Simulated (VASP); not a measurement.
Set up this calculation in VASP 6.6.1, as the native input.

| Quantity | Value |
| --- | --- |
| Task | single point |
| Functional | PBEsol |
| Potentials or basis | VASP PAW PBE potentials, release 64 (Si) |
| Cutoff | 400 eV |
| k mesh | 2 × 2 × 2 |
| Occupations | gaussian, width 0.02 eV |
| Spin | no spin polarisation |
| Dipole correction | no |
| Further INCAR settings | ALGO = Normal; EDIFF = 1e-06; NBANDS = 48 |

The structure of Si (a cell with a defect) lies in POSCAR:

```
Si
1.0
    0.0000000000      5.4300000000      5.4300000000
    5.4300000000      0.0000000000      5.4300000000
    5.4300000000      5.4300000000      0.0000000000
Si
17
Direct
   -0.0082294659      0.0258302026     -0.0086502762
    0.1225936464      0.1353457643      0.1222089319
    0.0181662063     -0.0047350829      0.4935385820
    0.1225153775      0.1355787293      0.6202076427
    0.0015447514      0.5078191529      0.0012338858
    0.1161404236      0.6533282689      0.1159247698
    0.0013008287      0.5080455801      0.4906203499
    0.1661453959      0.6209111418      0.6071137201
    0.4939370166     -0.0046699816      0.0176937385
    0.6206144567      0.1355549724      0.1221315838
    0.4937789134     -0.0050166667      0.4933888582
    0.6514116022      0.0466346225      0.6509769797
    0.4908525783      0.5080196133      0.0010398711
    0.6073292818      0.6210082873      0.1658467772
    0.5244754144      0.4279067219      0.5241015654
    0.6074720994      0.6204247698      0.6072282689
    0.7888412523      0.6352922652      0.7886206262
```

The input as run:

INCAR

```
SYSTEM = Si
PREC = Accurate
ENCUT = 400
EDIFF = 1E-6
ISMEAR = 0
SIGMA = 0.02
LREAL = .FALSE.
LASPH = .TRUE.
NELM = 120
ALGO = Normal
ISIF = 2
LWAVE = .FALSE.
LCHARG = .FALSE.
GGA = PS
NBANDS = 48
GGA_COMPAT = .FALSE.
```

KPOINTS

```
regular mesh
0
G
  2 2 2
  0 0 0
```

Potentials or basis: VASP PAW PBE potentials, release 64 (Si).

Command:

```console
$ cat potpaw_PBE.64/Si/POTCAR > POTCAR
$ mpirun -np 1 vasp_std > vasp.out
```

It gave:

The pressure is 2.4 GPa and the largest force is 0.014 eV/Å. The band gap on the k mesh is zero (bands 34 and 35 overlap by 0.09 eV).

Caveat: the k points lie up to 0.50 Å⁻¹ apart; the PAW data sets were made with another functional, which shifts forces and pressure a little.

Run time: 92 s on 1 thread of Intel(R) Xeon(R) Processor (Emerald Rapids) (shared host), peak memory 0.34 GiB.
